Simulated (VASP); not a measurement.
# BaTiO3 (P4/mmm) in VASP: further runs, part 2 of 2

VASP 6.6.1.

## (3) Single point, PBEsol

INCAR reads:

```
PREC     = Accurate       # precision mode
ENCUT    = 520            # plane-wave cutoff, eV
EDIFF    = 1E-7           # SCF threshold, eV
ISMEAR   = 0              # smearing method
SIGMA    = 0.02           # smearing width, eV
LREAL    = F              # projectors in reciprocal space
LASPH    = T              # aspherical terms in the spheres
NELM     = 60             # most SCF steps
ALGO     = Normal         # electronic algorithm
ISIF     = 2              # what is computed and relaxed
LWAVE    = F              # write WAVECAR
LCHARG   = F              # write CHGCAR
GGA      = PS             # functional
NBANDS   = 28             # bands
```

KPOINTS reads:

```
Automatic mesh
0
Gamma
  8 8 8
```

POSCAR reads:

```
BaTiO3
1.0
    3.9698693310      0.0000000000      0.0000000000
    0.0000000000      3.9698693310      0.0000000000
    0.0000000000      0.0000000000      3.9301706377
Ba Ti O
1 1 3
Direct
    0.5000000000      0.5000000000      0.5000000000
    0.0000000000      0.0000000000      0.0000000000
    0.5000000000      0.0000000000      0.0000000000
    0.0000000000      0.5000000000      0.0000000000
    0.0000000000      0.0000000000      0.5000000000
```

Potentials or basis: VASP PAW PBE potentials, release 64 (Ba_sv, Ti_sv, O).

The run is started by

```console
$ cat potpaw_PBE.64/Ba_sv/POTCAR potpaw_PBE.64/Ti_sv/POTCAR potpaw_PBE.64/O/POTCAR > POTCAR
$ mpirun -np 1 vasp_std > vasp.out
```

OUTCAR:

```text
PREC = Accurate
   ENCUT = 520
   EDIFF = 1E-7
   ISMEAR = 0
   LREAL = F
   LASPH = T
   NELM = 60
   ISIF = 2
   GGA = PS

 ion  position               nearest neighbor table
   1  0.500  0.500  0.500-   3 2.79   4 2.79   3 2.79   4 2.79   3 2.79   3 2.79   4 2.79   4 2.79
                             5 2.81   5 2.81   5 2.81   5 2.81   2 3.43   2 3.43   2 3.43   2 3.43
   2  0.000  0.000  0.000-   5 1.97   5 1.97   3 1.98   4 1.98   4 1.98   3 1.98   1 3.43   1 3.43
                             1 3.43   1 3.43   1 3.43   1 3.43   1 3.43   1 3.43
   3  0.500  0.000  0.000-   2 1.98   2 1.98   1 2.79   1 2.79   1 2.79   1 2.79
   4  0.000  0.500  0.000-   2 1.98   2 1.98   1 2.79   1 2.79   1 2.79   1 2.79
   5  0.000  0.000  0.500-   2 1.97   2 1.97   1 2.81   1 2.81   1 2.81   1 2.81

  LATTYP: Found a simple tetragonal cell.
 ALAT       =     3.9698693310
 C/A-ratio  =     0.9900000000

  Lattice vectors:

 A1 = (   3.9698693310,   0.0000000000,   0.0000000000)
 A2 = (   0.0000000000,   3.9698693310,   0.0000000000)
 A3 = (   0.0000000000,   0.0000000000,   3.9301706377)

Analysis of symmetry for initial positions (statically):
[... 176 lines left out ...]
  free energy    TOTEN  =       -41.96168912 eV

  energy without entropy =      -41.96168912  energy(sigma->0) =      -41.96168912

 E-fermi :   4.1328     XC(G=0): -11.7011

 val. band max:        3.9721361227   @ k =   0.5000   0.5000   0.5000
 cond. band min:       5.7135801375   @ k =   0.0000   0.0000   0.0000
 fundamental gap:      1.7414440148
 Fermi energy:         4.1328106832

 k-point     1 :       0.0000    0.0000    0.0000
  band No.  band energies     occupation
      1     -52.2591      2.00000
      2     -28.6091      2.00000
      3     -28.6016      2.00000
      4     -28.6016      2.00000
      5     -20.7240      2.00000
      6     -12.9326      2.00000
[... 733 lines left out ...]
     27      11.9895      0.00000
     28      12.9165      0.00000

 [... further k-points ...]
[... 5 lines left out ...]
  --------------------------------------------------------------------------------------
  -------------------------------------------------------------------------------------
  Total        1.2208539      1.2208539      2.1051832      0.0000000     -0.0000000      0.0000000
  in kB       31.5798785     31.5798785     54.4548609      0.0000000     -0.0000000      0.0000000
  external PRESSURE =      39.2048726 kB  Pullay stress =       0.0000000 kB

 VOLUME and BASIS-vectors are now :
 -----------------------------------------------------------------------------
  energy-cutoff  :      520.00
  volume of cell :       61.94
      direct lattice vectors                 reciprocal lattice vectors
     3.969869331  0.000000000  0.000000000     0.251897460  0.000000000  0.000000000
     0.000000000  3.969869331  0.000000000     0.000000000  0.251897460  0.000000000
     0.000000000  0.000000000  3.930170638     0.000000000  0.000000000  0.254441879

 POSITION                                       TOTAL-FORCE (eV/Angst)
 -----------------------------------------------------------------------------------
      1.98493      1.98493      1.96509         0.000000      0.000000      0.000000
      0.00000      0.00000      0.00000         0.000000      0.000000      0.000000
      1.98493      0.00000      0.00000         0.000000      0.000000      0.000000
      0.00000      1.98493      0.00000         0.000000      0.000000      0.000000
      0.00000      0.00000      1.96509         0.000000      0.000000      0.000000
 -----------------------------------------------------------------------------------
    total drift:                               -0.000000     -0.000000      0.000000

  FREE ENERGIE OF THE ION-ELECTRON SYSTEM (eV)
  ---------------------------------------------------
  free  energy   TOTEN  =       -41.9616891238 eV

  energy  without entropy=      -41.9616891238  energy(sigma->0) =      -41.96168912
```

stdout:

```text
POSCAR found type information on POSCAR BaTiO
 POSCAR found :  3 types and       5 ions
 scaLAPACK will be used
 -----------------------------------------------------------------------------
|                                                                             |
|                                                                             |
|     You enforced a specific xc type in the INCAR file but a different       |
|     I HOPE YOU KNOW WHAT YOU ARE DOING!                                     |
|                                                                             |
 -----------------------------------------------------------------------------

 LDA part: xc-table for (Slater+PW92), standard interpolation
 POSCAR, INCAR and KPOINTS ok, starting setup
 FFT: planning ... GRIDC
 FFT: planning ... GRID_SOFT
 FFT: planning ... GRID
 WAVECAR not read
 entering main loop
```

Run time: 57 s. Hardware: 1 thread of Intel Xeon 6975P-C (Granite Rapids), shared host; peak memory 0.26 GiB.

Results:

```yaml
Free_energy: -41.9617 eV
Pressure: 3.9 GPa
Band_gap_on_the_k_mesh: 1.74 eV (least direct gap 1.85 eV)
```

Levels at points of the mesh, in eV from the valence-band top:
| k point | band 16 | band 17 | band 18 | band 19 | band 20 | band 21 | band 22 | band 23 | band 24 | band 25 |
| --- | --- | --- | --- | --- | --- | --- | --- | --- | --- | --- |
| (0.00, 0.00, 0.00) | -1.19 | -1.15 | -0.12 | -0.12 | -0.11 | 1.74 | 1.76 | 1.76 | 4.13 | 4.20 |
| (0.50, 0.00, 0.00) | -2.05 | -1.87 | -1.87 | -0.73 | -0.72 | 1.94 | 3.62 | 3.63 | 4.20 | 6.27 |
| (0.50, 0.50, 0.00) | -2.83 | -1.73 | -0.92 | -0.92 | -0.13 | 3.64 | 3.64 | 4.05 | 5.14 | 7.93 |
| (0.00, 0.00, 0.50) | -2.02 | -1.98 | -1.98 | -0.74 | -0.74 | 1.93 | 3.72 | 3.72 | 4.14 | 6.32 |
| (0.50, 0.00, 0.50) | -2.87 | -1.74 | -0.84 | -0.83 | -0.10 | 3.64 | 3.73 | 4.11 | 5.03 | 7.97 |
| (0.50, 0.50, 0.50) | -2.44 | -2.34 | -0.02 | 0.00 | 0.00 | 4.35 | 4.40 | 4.40 | 6.74 | 6.80 |

Caveat: the cell stands under pressure; the PAW data sets were made with another functional, which shifts forces and pressure a little; spin-orbit coupling is left out, which moves the levels of the heavy elements.
